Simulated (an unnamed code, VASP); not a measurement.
## One calculation of AlP, two programs

Contents of INCAR:

```
PREC = Accurate ; ENCUT = 500
EDIFF = 1E-6 ; ISMEAR = 0
SIGMA = 0.02 ; LREAL = False
LASPH = True ; NELM = 120
ALGO = Normal ; ISIF = 2
LWAVE = False ; LCHARG = True
LELF = True ; LVHAR = True
NBANDS = 11 ; GGA_COMPAT = False
```

File KPOINTS:

```
Automatic mesh
0
Gamma
  8 8 8
```

The input POSCAR:

```
AlP
1.0
    0.0000000000      2.7255000000      2.7255000000
    2.7255000000      0.0000000000      2.7255000000
    2.7255000000      2.7255000000      0.0000000000
P Al
1 1
Direct
    0.7500000000      0.7500000000      0.7500000000
    0.0000000000      0.0000000000      0.0000000000
```

Contents of input.yaml:

```yaml
crystal:
  lattice:
    - [0.0, 2.7255, 2.7255]
    - [2.7255, 0.0, 2.7255]
    - [2.7255, 2.7255, 0.0]
  atoms:
    - { symbol: P, position: [0.75, 0.75, 0.75] }
    - { symbol: Al, position: [0.0, 0.0, 0.0] }
kpoints:
  mp_grid: { grid: [8, 8, 8] }
scf:
  occupations: { method: gaussian, width: 0.02 }
hamiltonian:
  xc: lda
  pseudopotentials: { kind: all_electron, lapw: { basis_error: 0.001 } }
output:
  forces: true
  stress: true
  eigenvalues: true
```

Alike in both runs: task single point; functional LDA; k mesh 8 × 8 × 8; occupations gaussian, width 0.02 eV; no spin polarisation.

```csv
,VASP,unnamed code
version,VASP 6.6.1,unnamed code
potentials or method,"VASP PAW LDA potentials, release 64 (P, Al), cutoff 500 eV","all-electron LAPW, scalar-relativistic"
```

VASP gave:

```
gap on the k mesh at the Fermi level (eV) : 1.43
least direct gap on the mesh (eV)         : 3.16
pressure (GPa)                            : -0.8
```

Problem. Which values does the unnamed code return?

Solution. gap on the k mesh at the Fermi level (eV): 1.44; least direct gap on the mesh (eV): 3.14; pressure (GPa): -0.9.

LDA's correlation is that of Perdew and Zunger in VASP and of Perdew and Wang (1992) in the unnamed code. The unnamed code ran all-electron here, and VASP with PAW potentials.

Time and hardware:

|  | VASP | unnamed code |
| --- | --- | --- |
| wall time | not given | 4.1 s |
| run on | 1 core | 1 thread |
| processor | Intel Xeon Platinum 8488C (Sapphire Rapids) | Arm Neoverse V2 |
| launch command | `mpirun -np 1 vasp_std > vasp.out` | `dft run input.yaml --threads 1 --pin off --max-ram 3072MiB --backend cpu --events-out ev --progress --plain --runs-dir out` |

Each time is that of a single run on a host shared with other jobs, which can slow it. A run may also have computed things that aren't shown. The unnamed code was a development build.
